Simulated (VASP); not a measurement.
Write the native input for VASP 6.6.1 that does the following.

```
Task                    : single point
Functional              : PBE
Potentials or basis     : VASP PAW PBE potentials, release 64 (Ru_pv, Au)
Cutoff                  : 400 eV
k mesh                  : 11 × 11 × 11
Occupations             : fermi-dirac, width 0.1 eV
Spin                    : no spin polarisation
Dipole correction       : no
k mesh for the DOS      : 17 × 17 × 17
Occupations for the DOS : tetrahedron
Further INCAR settings  : ALGO = Normal; EDIFF = 1e-06
```

RuAu:

```xyz
2
Lattice="3.1651 0.0000 0.0000 0.0000 3.1651 0.0000 0.0000 0.0000 3.1651" Properties=species:S:1:pos:R:3 pbc="T T T"
Ru    0.0000    0.0000    0.0000
Au    1.5825    1.5825    1.5825
```

These files were run (other wordings do the same):

POSCAR

```
RuAu
1.0
    3.1650640000      0.0000000000      0.0000000000
    0.0000000000      3.1650640000      0.0000000000
    0.0000000000      0.0000000000      3.1650640000
Ru Au
1 1
Direct
    0.0000000000      0.0000000000      0.0000000000
    0.5000000000      0.5000000000      0.5000000000
```

INCAR.step1

```
SYSTEM = RuAu
PREC = Accurate
ENCUT = 400
EDIFF = 1E-6
ISMEAR = -1
SIGMA = 0.1
LREAL = .False.
LASPH = .True.
NELM = 120
ALGO = Normal
ISIF = 2
LWAVE = .False.
LCHARG = .True.
LMAXMIX = 4
GGA = PE
NBANDS = 20
GGA_COMPAT = .False.
NEDOS = 2001
LORBIT = 11
```

KPOINTS.step1

```
Automatic mesh
0
Gamma
  11 11 11
  0 0 0
```

INCAR.step2

```
SYSTEM = RuAu
PREC = Accurate
ENCUT = 400
EDIFF = 1E-6
ISMEAR = -5
SIGMA = 0.1
LREAL = .False.
LASPH = .True.
NELM = 120
ALGO = Normal
ISIF = 2
LWAVE = .False.
LCHARG = .False.
LMAXMIX = 4
GGA = PE
LORBIT = 11
NEDOS = 1001
ICHARG = 11
GGA_COMPAT = .False.
```

KPOINTS.step2

```
Automatic mesh
0
Gamma
  17 17 17
  0 0 0
```

Potentials or basis: VASP PAW PBE potentials, release 64 (Ru_pv, Au).

The run is started by

```sh
$ cat potpaw_PBE.64/Ru_pv/POTCAR potpaw_PBE.64/Au/POTCAR > POTCAR
$ cp INCAR.step1 INCAR
$ cp KPOINTS.step1 KPOINTS
$ mpirun -np 1 vasp_std > vasp.out
$ cp INCAR.step2 INCAR
$ cp KPOINTS.step2 KPOINTS
$ mpirun -np 1 vasp_std > vasp.out
```

Results of the run:

```json
{"Valence electrons inside the program's atomic spheres": "Ru 12.40; Au 9.77"}
```

It took 36 s on 1 thread of Intel Xeon 8481C (shared host), peak memory 0.18 GiB.
